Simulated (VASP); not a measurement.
# TiTe2: single point with LDA

TiTe2:

```
CELL_PARAMETERS angstrom
3.82670 0.00000 0.00000
-1.91335 3.31402 0.00000
0.00000 0.00000 6.58351
ATOMIC_POSITIONS crystal
Ti 0.00000 0.00000 0.00000
Te 0.66667 0.33333 0.26280
Te 0.33333 0.66667 0.73720
```

```json
{"Program": "VASP 6.6.1", "Task": "single point", "Functional": "LDA", "Potentials or basis": "VASP PAW LDA potentials, release 64 (Ti_sv, Te)", "Cutoff": "500 eV", "k mesh": "8 × 8 × 4", "Occupations": "fermi-dirac, width 0.05 eV", "Spin": "no spin polarisation", "Dipole correction": "no", "Further INCAR settings": "ALGO = Normal; EDIFF = 1e-06; NBANDS = 19"}
```

- Pressure: -6.1 GPa
- Largest force: 0.578 eV/Å
- Band gap on the k mesh: zero (bands 12 and 13 overlap by 0.61 eV)

Forces in eV/Å, atoms in the order of the input:
```
Ti   0.000  0.000  0.000
Te   0.000  0.000 -0.578
Te   0.000  0.000  0.578
```

Levels at points of the mesh, in eV from the Fermi level:
| k point | band 8 | band 9 | band 10 | band 11 | band 12 | band 13 | band 14 | band 15 | band 16 | band 17 |
| --- | --- | --- | --- | --- | --- | --- | --- | --- | --- | --- |
| (0.00, 0.00, 0.00) | -1.58 | -1.58 | 0.33 | 0.38 | 0.38 | 0.55 | 1.01 | 1.01 | 2.93 | 2.93 |
| (0.50, 0.00, 0.00) | -3.49 | -2.55 | -2.26 | -1.65 | -1.06 | 0.03 | 1.06 | 1.36 | 2.34 | 3.20 |
| (0.00, 0.00, 0.50) | -2.51 | -1.51 | -1.51 | 0.37 | 0.37 | 0.72 | 0.72 | 0.92 | 3.33 | 3.33 |
| (0.50, 0.00, 0.50) | -4.30 | -2.27 | -1.91 | -0.92 | -0.56 | -0.23 | 1.06 | 1.34 | 2.52 | 3.31 |

Run time: 42 s on 1 thread of Intel(R) Xeon(R) Processor (Emerald Rapids), on a shared host, peak memory 0.19 GiB.

Caveat: the cell stands under tension; spin-orbit coupling is left out, which moves the levels of the heavy elements.
